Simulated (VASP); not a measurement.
# MgSe (F-43m) in VASP: settings compared

Aim: see how the results for MgSe move with the level of theory and the settings. Levels: PBE, RPBE, r2SCAN+D3(BJ). Tasks: single point.

All numbers are computed with VASP 6.6.1; they aren't measurements. Logs are shortened: lines on timing, memory, paths and dates and some standing lists are left out, and cuts for length are marked.

### Step 1. The cell of the first run

It takes space group F-43m (No. 216, cubic). Conventional cell: a = 5.938 Å, b = 5.938 Å, c = 5.938 Å, α = 90.00°, β = 90.00°, γ = 90.00°. Se (site symmetry -43m) has 4 Mg at 2.57 Å within 3.4 Å. Within 3.4 Å of Mg (site symmetry -43m) lie 4 Se at 2.57 Å.

### Step 2. Single point, PBE

File INCAR:

```
PREC = Accurate
ENCUT = 600
EDIFF = 1E-6
ISMEAR = 0
SIGMA = 0.02
LREAL = F
LASPH = T
NELM = 120
ALGO = Normal
ISIF = 2
LWAVE = F
LCHARG = T
GGA = PE
LELF = T
LVHAR = T
NBANDS = 11
GGA_COMPAT = F
```

File KPOINTS:

```
Automatic mesh
0
Gamma
  8 8 8
```

File POSCAR:

```
MgSe
1.0
    0.0000000000      2.9689276942      2.9689276942
    2.9689276942      0.0000000000      2.9689276942
    2.9689276942      2.9689276942      0.0000000000
Se Mg
1 1
Direct
    0.7500000000      0.7500000000      0.7500000000
    0.0000000000      0.0000000000      0.0000000000
```

Potentials or basis: VASP PAW PBE potentials, release 64 (Se, Mg).

Run with:

```sh
cat potpaw_PBE.64/Se/POTCAR potpaw_PBE.64/Mg/POTCAR > POTCAR
mpirun -np 1 vasp_std > vasp.out
```

OUTCAR:

```text
PREC = Accurate
   ENCUT = 600
   EDIFF = 1E-6
   ISMEAR = 0
   LREAL = F
   LASPH = T
   NELM = 120
   ISIF = 2
   GGA = PE

 ion  position               nearest neighbor table
   1  0.750  0.750  0.750-   2 2.57   2 2.57   2 2.57   2 2.57
   2  0.000  0.000  0.000-   1 2.57   1 2.57   1 2.57   1 2.57

  LATTYP: Found a face centered cubic cell.
 ALAT       =     5.9378553884

  Lattice vectors:

 A1 = (   0.0000000000,   2.9689276942,   2.9689276942)
 A2 = (   2.9689276942,   0.0000000000,   2.9689276942)
 A3 = (   2.9689276942,   2.9689276942,   0.0000000000)

Analysis of symmetry for initial positions (statically):
=====================================================================
 Subroutine PRICEL returns:
 Original cell was already a primitive cell.

 Routine SETGRP: Setting up the symmetry group for a
 face centered cubic supercell.

 Subroutine GETGRP returns: Found 24 space group operations
 (whereof 24 operations were pure point group operations)
 out of a pool of 48 trial point group operations.

The static configuration has the point symmetry T_d .

Analysis of symmetry for dynamics (positions and initial velocities):
=====================================================================
 Subroutine PRICEL returns:
 Original cell was already a primitive cell.

 Routine SETGRP: Setting up the symmetry group for a
 face centered cubic supercell.

 Subroutine GETGRP returns: Found 24 space group operations
 (whereof 24 operations were pure point group operations)
 out of a pool of 48 trial point group operations.

The dynamic configuration has the point symmetry T_d .

 Subroutine INISYM returns: Found 24 space group operations
 (whereof 24 operations are pure point group operations),
 and found     1 'primitive' translations

----------------------------------------------------------------------------------------

                                     Primitive cell

  volume of cell :      52.3394

  direct lattice vectors                    reciprocal lattice vectors
     0.000000000  2.968927694  2.968927694    -0.168410972  0.168410972  0.168410972
     2.968927694  0.000000000  2.968927694     0.168410972 -0.168410972  0.168410972
     2.968927694  2.968927694  0.000000000     0.168410972  0.168410972 -0.168410972

  length of vectors
     4.198697811  4.198697811  4.198697811     0.291696361  0.291696361  0.291696361

  position of ions in fractional coordinates (direct lattice)
     0.750000000  0.750000000  0.750000000
     0.000000000  0.000000000  0.000000000

  ion indices of the primitive-cell ions
   primitive index   ion index
                 1           1
                 2           2
[... 78 lines left out ...]
   ISIF   =      2    stress and relaxation
   ISYM   =      2    0-nonsym 1-usesym 2-fastsym
   POTIM  = 0.5000    time-step for ionic-motion
   TEBEG  =    0.0;   TEEND  =   0.0 temperature during run
   PSTRESS=    0.0 pullay stress
   NELECT =       8.0000    total number of electrons
   NUPDOWN=      -1.0000    fix difference up-down
   EMIN   =  10.00;   EMAX   =-10.00  energy-range for DOS
   EFERMI =   0.00;   METHOD = LEGACY
   ISMEAR =     0;   SIGMA  =   0.02  broadening in eV -4-tet -1-fermi 0-gaus
   EFERMI_NEDOS =   21; number of points for ismear=-14 and -15
   IALGO  =     38    algorithm
   IMIX   =      4    mixing-type and parameters
     AMIX     =   0.40;   BMIX     =  1.00
     AMIX_MAG =   1.60;   BMIX_MAG =  1.00
  volume/ion in A,a.u.               =      26.17       176.60
  Fermi-wavevector in a.u.,A,eV,Ry     =   0.875310  1.654096 10.424342  0.766168
  Thomas-Fermi vector in A             =   1.994963
   LORBIT       =      0    0 simple, 1 ext, 2 COOP (PROOUT), +10 PAW based schemes
   GGA     = PE    functional components
   LHFCALC =     F    Hartree Fock is set to
   AEXX    =    0.0000 exact exchange contribution
   IVDW    =     0    specifies the selected vdW correction
   LEPSILON=     F    determine dielectric tensor
   LRPA    =     F    only Hartree local field effects (RPA)
 non-spin polarized calculation
 Gauss-broadening in eV      SIGMA  =   0.02
  energy-cutoff  :      600.00
  volume of cell :       52.34
 maximum number of plane-waves:      1807
 NGX is ok and might be reduce to    36
   NGX = 17   NGY = 17   NGZ = 17

 number of electron       8.0000000 magnetization

 Free energy of the ion-electron system (eV)
  ---------------------------------------------------
  ext. energy  EPLUGINS =         0.00000000
  ---------------------------------------------------
  free energy    TOTEN  =        -7.51407195 eV

  energy without entropy =       -7.51407195  energy(sigma->0) =       -7.51407195

 E-fermi :   0.8392     XC(G=0):  -8.1998

 val. band max:        0.6956985952   @ k =   0.0000   0.0000   0.0000
 cond. band min:       3.3553942231   @ k =   0.0000   0.0000   0.0000
 fundamental gap:      2.6596956279
 Fermi energy:         0.8392069699

 k-point     1 :       0.0000    0.0000    0.0000
  band No.  band energies     occupation
      1     -10.9201      2.00000
      2       0.6957      2.00000
      3       0.6957      2.00000
      4       0.6957      2.00000
      5       3.3554      0.00000
      6       7.8214      0.00000
      7       7.8214      0.00000
      8       7.8214      0.00000
      9      10.9939      0.00000
     10      10.9939      0.00000
     11      12.3932      0.00000
[... 309 lines left out ...]
 k-point    24 :      -0.3750    0.2500    0.1250
  band No.  band energies     occupation
      1     -10.2652      2.00000
      2      -2.1937      2.00000
      3      -0.6982      2.00000
      4      -0.0128      2.00000
      5       6.1340      0.00000
      6       6.5336      0.00000
      7       8.7991      0.00000
      8       9.0589      0.00000
      9      10.9735      0.00000
     10      12.6205      0.00000
     11      14.1753      0.00000

 [... further k-points ...]
[... 5 lines left out ...]
  --------------------------------------------------------------------------------------
  -------------------------------------------------------------------------------------
  Total        0.4348418      0.4348418      0.4348418      0.0000000      0.0000000      0.0000000
  in kB       13.3110709     13.3110709     13.3110709      0.0000000      0.0000000      0.0000000
  external PRESSURE =      13.3110709 kB  Pullay stress =       0.0000000 kB

 VOLUME and BASIS-vectors are now :
 -----------------------------------------------------------------------------
  energy-cutoff  :      600.00
  volume of cell :       52.34
      direct lattice vectors                 reciprocal lattice vectors
     0.000000000  2.968927694  2.968927694    -0.168410972  0.168410972  0.168410972
     2.968927694  0.000000000  2.968927694     0.168410972 -0.168410972  0.168410972
     2.968927694  2.968927694  0.000000000     0.168410972  0.168410972 -0.168410972

 POSITION                                       TOTAL-FORCE (eV/Angst)
 -----------------------------------------------------------------------------------
      4.45339      4.45339      4.45339         0.000000      0.000000      0.000000
      0.00000      0.00000      0.00000        -0.000000      0.000000     -0.000000
 -----------------------------------------------------------------------------------
    total drift:                               -0.000000     -0.000000     -0.000000

  FREE ENERGIE OF THE ION-ELECTRON SYSTEM (eV)
  ---------------------------------------------------
  free  energy   TOTEN  =        -7.5140719512 eV

  energy  without entropy=       -7.5140719512  energy(sigma->0) =       -7.51407195
```

OSZICAR:

```text
N       E                     dE             d eps       ncg     rms          rms(c)
DAV:   1     0.281156864626E+02    0.28116E+02   -0.35516E+03   638   0.644E+02
DAV:   2    -0.576821321912E+01   -0.33884E+02   -0.32015E+02   819   0.959E+01
DAV:   3    -0.784968511227E+01   -0.20815E+01   -0.20779E+01   786   0.267E+01
DAV:   4    -0.786520471011E+01   -0.15520E-01   -0.15519E-01   742   0.272E+00
DAV:   5    -0.786533676134E+01   -0.13205E-03   -0.13205E-03   772   0.249E-01    0.300E+00
DAV:   6    -0.754327185673E+01    0.32206E+00   -0.67382E-01   674   0.291E+00    0.182E+00
DAV:   7    -0.750875342032E+01    0.34518E-01   -0.25636E-01   740   0.194E+00    0.102E+00
DAV:   8    -0.751420232223E+01   -0.54489E-02   -0.14369E-02   704   0.627E-01    0.371E-01
DAV:   9    -0.751394966528E+01    0.25266E-03   -0.53000E-04   746   0.111E-01    0.195E-01
DAV:  10    -0.751405939804E+01   -0.10973E-03   -0.53135E-04   701   0.969E-02    0.266E-02
DAV:  11    -0.751407019612E+01   -0.10798E-04   -0.61874E-05   737   0.311E-02    0.279E-02
DAV:  12    -0.751407189944E+01   -0.17033E-05   -0.71828E-06   758   0.116E-02    0.246E-03
DAV:  13    -0.751407195119E+01   -0.51756E-07   -0.11328E-07   447   0.185E-03
   1 F= -.75140720E+01 E0= -.75140720E+01  d E =-.288357E-26
```

stdout:

```text
POSCAR found type information on POSCAR SeMg
 POSCAR found :  2 types and       2 ions
 scaLAPACK will be used
 LDA part: xc-table for (Slater+PW92), standard interpolation
 POSCAR, INCAR and KPOINTS ok, starting setup
 FFT: planning ... GRIDC
 FFT: planning ... GRID_SOFT
 FFT: planning ... GRID
 WAVECAR not read
 entering main loop
```

Run time: 20 s. Hardware: 1 thread of Intel Xeon Platinum 8259CL at 2.50GHz (Skylake/Cascade Lake), shared host; peak memory 0.21 GiB.

What came out:

```yaml
Free_energy: -7.5141 eV
Pressure: 1.3 GPa
Band_gap_on_the_k_mesh: 2.66 eV
```

### Step 3. Single point, RPBE

File INCAR:

```
SYSTEM = MgSe
ALGO = Normal ; EDIFF = 1E-6
ENCUT = 600 ; GGA = RP
GGA_COMPAT = .False. ; ISIF = 2
ISMEAR = 0 ; LASPH = .True.
LCHARG = .True. ; LELF = .True.
LREAL = .False. ; LVHAR = .True.
LWAVE = .False. ; NBANDS = 11
NELM = 120 ; PREC = Accurate
SIGMA = 0.1
```

File KPOINTS:

```
k-points
0
Gamma
  8 8 8
  0 0 0
```

POSCAR is that of step 2.

Potentials or basis: VASP PAW PBE potentials, release 64 (Se, Mg).

Run with:

```sh
cat potpaw_PBE.64/Se/POTCAR potpaw_PBE.64/Mg/POTCAR > POTCAR
mpirun -np 1 vasp_std > vasp.out
```

Wall time 21 s (1 thread of Intel Xeon Platinum 8259CL at 2.50GHz (Skylake/Cascade Lake), shared host); peak memory 0.21 GiB.

Results (log left out):

```
Free energy            : -7.0343 eV
Pressure               : 2.8 GPa
Band gap on the k mesh : 2.86 eV
```

Levels at points of the mesh, in eV from the valence-band top:
```csv
k point,band 2,band 3,band 4,band 5,band 6,band 7
"(0.00, 0.00, 0.00)",0.00,0.00,0.00,2.86,7.21,7.21
"(0.50, 0.00, 0.00)",-3.16,-0.36,-0.36,4.40,7.03,7.03
"(0.50, 0.50, 0.00)",-2.90,-1.10,-1.10,3.59,5.03,10.93
```

Caveat: the PAW data sets were made with another functional, which shifts forces and pressure a little.

### Step 4. Single point, PBE

File INCAR:

```
PREC = Accurate
ENCUT = 600
EDIFF = 1E-6
ISMEAR = 0
SIGMA = 0.02
LREAL = False
LASPH = True
NELM = 120
ALGO = Normal
ISIF = 2
LWAVE = False
LCHARG = False
GGA = PE
NBANDS = 11
GGA_COMPAT = False
```

File KPOINTS:

```
Automatic mesh
0
Gamma
  8 8 8
```

File POSCAR:

```
MgSe
1.0
    4.1986978100      0.0000000000      0.0000000000
    2.0993489050      3.6361789663      0.0000000000
    2.0993489050      1.2120596554      3.4282224062
Se Mg
1 1
Direct
    0.7500000000      0.7500000000      0.7500000000
    0.0000000000      0.0000000000      0.0000000000
```

Run with:

```sh
cat potpaw_PBE.64/Se/POTCAR potpaw_PBE.64/Mg/POTCAR > POTCAR
mpirun -np 1 vasp_std > vasp.out
```

It took 20 s on 1 thread of Intel Xeon Platinum 8259CL at 2.50GHz (Skylake/Cascade Lake), shared host; peak memory 0.21 GiB.

The run converged. Its results:

```
Free energy            : -7.5141 eV
Pressure               : 1.3 GPa
Band gap on the k mesh : 2.66 eV
```

Levels at points of the mesh, in eV from the valence-band top:
```csv
k point,band 2,band 3,band 4,band 5,band 6,band 7
"(0.00, 0.00, 0.00)",0.00,0.00,0.00,2.66,7.13,7.13
"(0.50, 0.00, 0.00)",-3.22,-0.37,-0.37,4.24,6.94,6.94
"(0.50, 0.50, 0.00)",-2.95,-1.11,-1.11,3.43,4.90,10.75
```

### Step 5. Single point, r2SCAN+D3(BJ)

File POSCAR:

```
MgSe
1.0
    0.0000000000      2.9689276942      2.9689276942
    2.9689276942      0.0000000000      2.9689276942
    2.9689276942      2.9689276942      0.0000000000
Se Mg
1 1
Direct
    0.7500000000      0.7500000000      0.7500000000
    0.0000000000      0.0000000000      0.0000000000
```

File INCAR.step1:

```
SYSTEM = MgSe
ALGO = Normal
EDIFF = 1E-5
ENCUT = 660
GGA = PE
GGA_COMPAT = .False.
ISMEAR = -5
LASPH = .True.
LCHARG = .False.
LREAL = .False.
LWAVE = .True.
NBANDS = 11
NELM = 120
PREC = Accurate
SIGMA = 0.05
```

File INCAR.step2:

```
SYSTEM = MgSe
ALGO = Normal
EDIFF = 1E-6
ENCUT = 660
GGA_COMPAT = .False.
ISIF = 2
ISMEAR = -5
ISTART = 1
IVDW = 12
LASPH = .True.
LCHARG = .False.
LMIXTAU = .True.
LREAL = .False.
LWAVE = .False.
METAGGA = R2SCAN
NBANDS = 11
NELM = 120
PREC = Accurate
SIGMA = 0.05
VDW_A1 = 0.49484001
VDW_A2 = 5.73083694
VDW_S6 = 1.0
VDW_S8 = 0.78981345
```

File KPOINTS:

```
k-points
0
Gamma
  8 8 8
  0 0 0
```

Potentials or basis: VASP PAW PBE potentials, release 64 (Se, Mg).

Run with:

```sh
cat potpaw_PBE.64/Se/POTCAR potpaw_PBE.64/Mg/POTCAR > POTCAR
cp INCAR.step1 INCAR
mpirun -np 1 vasp_std > vasp.out
cp INCAR.step2 INCAR
mpirun -np 1 vasp_std > vasp.out
```

OUTCAR:

```text
SYSTEM = MgSe
   EDIFF = 1E-6
   ENCUT = 660
   ISIF = 2
   ISMEAR = -5
   ISTART = 1
   IVDW = 12
   LASPH = .True.
   LREAL = .False.
   METAGGA = R2SCAN
   NELM = 120
   PREC = Accurate
 IVDW          = 12

 ion  position               nearest neighbor table
   1  0.750  0.750  0.750-   2 2.57   2 2.57   2 2.57   2 2.57
   2  0.000  0.000  0.000-   1 2.57   1 2.57   1 2.57   1 2.57

  LATTYP: Found a face centered cubic cell.
 ALAT       =     5.9378553884

  Lattice vectors:

[... 525 lines left out ...]
------------------------ aborting loop because EDIFF is reached ----------------------------------------

 Edisp (eV)   -0.27133

 E8    (eV) :    -0.0902

  FORCE on cell =-STRESS in cart. coord.  units (eV):
  Direction    XX          YY          ZZ          XY          YZ          ZX
  --------------------------------------------------------------------------------------
  -------------------------------------------------------------------------------------
  Total      -0.26495    -0.26495    -0.26495     0.00000     0.00000     0.00000
  in kB      -8.11040    -8.11040    -8.11040     0.00000     0.00000     0.00000
  external pressure =       -8.11 kB  Pullay stress =        0.00 kB

 VOLUME and BASIS-vectors are now :
 -----------------------------------------------------------------------------
  energy-cutoff  :      660.00
  volume of cell :       52.34
      direct lattice vectors                 reciprocal lattice vectors
     0.000000000  2.968927694  2.968927694    -0.168410972  0.168410972  0.168410972
     2.968927694  0.000000000  2.968927694     0.168410972 -0.168410972  0.168410972
     2.968927694  2.968927694  0.000000000     0.168410972  0.168410972 -0.168410972

 POSITION                                       TOTAL-FORCE (eV/Angst)
 -----------------------------------------------------------------------------------
      4.45339      4.45339      4.45339        -0.000000     -0.000000     -0.000000
      0.00000      0.00000      0.00000         0.000000      0.000000      0.000000
 -----------------------------------------------------------------------------------
    total drift:                               -0.000000     -0.000000     -0.000000

  FREE ENERGIE OF THE ION-ELECTRON SYSTEM (eV)
  ---------------------------------------------------
  free  energy   TOTEN  =       -21.6712080472 eV

  energy  without entropy=      -21.6712080472  energy(sigma->0) =      -21.67120805
```

OUTCAR.step1:

```text
SYSTEM = MgSe
   EDIFF = 1E-5
   ENCUT = 660
   GGA = PE
   ISMEAR = -5
   LASPH = .True.
   LREAL = .False.
[... 558 lines left out ...]
      4.45339      4.45339      4.45339         0.000000      0.000000      0.000000
      0.00000      0.00000      0.00000        -0.000000     -0.000000     -0.000000
 -----------------------------------------------------------------------------------
    total drift:                               -0.000000     -0.000000     -0.000000

  FREE ENERGIE OF THE ION-ELECTRON SYSTEM (eV)
  ---------------------------------------------------
  free  energy   TOTEN  =        -7.5141423104 eV

  energy  without entropy=       -7.5141423104  energy(sigma->0) =       -7.51414231
```

It took 91 s on 1 thread of Intel Xeon Platinum 8259CL at 2.50GHz (Skylake/Cascade Lake), shared host; peak memory 0.23 GiB.

Results:

| Item | Value |
| --- | --- |
| Free energy | -21.6712 eV |
| Pressure | -0.8 GPa |
| Band gap on the k mesh | 3.34 eV |
| Dispersion energy per atom | -0.136 eV |

Levels at points of the mesh, in eV from the valence-band top:
```tsv
k point	band 1	band 2	band 3	band 4	band 5	band 6	band 7	band 8
(0.00, 0.00, 0.00)	-12.02	0.00	0.00	0.00	3.34	7.78	7.78	7.78
(0.50, 0.00, 0.00)	-11.43	-3.22	-0.37	-0.37	4.92	7.53	7.53	8.82
(0.50, 0.50, 0.00)	-11.24	-2.94	-1.12	-1.12	3.88	5.51	11.68	12.25
```

Caveat: the PAW data sets were made with another functional, which shifts forces and pressure a little.

### Step 6. The runs side by side

| level | cutoff (eV) | smearing | gap on the mesh (eV) | pressure (GPa) |
| --- | --- | --- | --- | --- |
| PBE | 600 | gaussian 0.02 eV | 2.66 | 1.3 |
| RPBE | 600 | gaussian 0.1 eV | 2.86 | 2.8 |
| r2SCAN+D3(BJ) | 660 | tetrahedron | 3.34 | -0.8 |

Alike in all rows: task single point; potentials or basis VASP PAW PBE potentials, release 64 (Se, Mg); no spin polarisation; cell a = 4.199 Å, angles 60.0°, 2 atoms; k mesh 8 × 8 × 8.

Caveats: the PAW data sets were made with another functional, which shifts forces and pressure a little (at least some runs).

Total energies depend on the potentials used, so only differences within one code and one set of settings carry meaning.
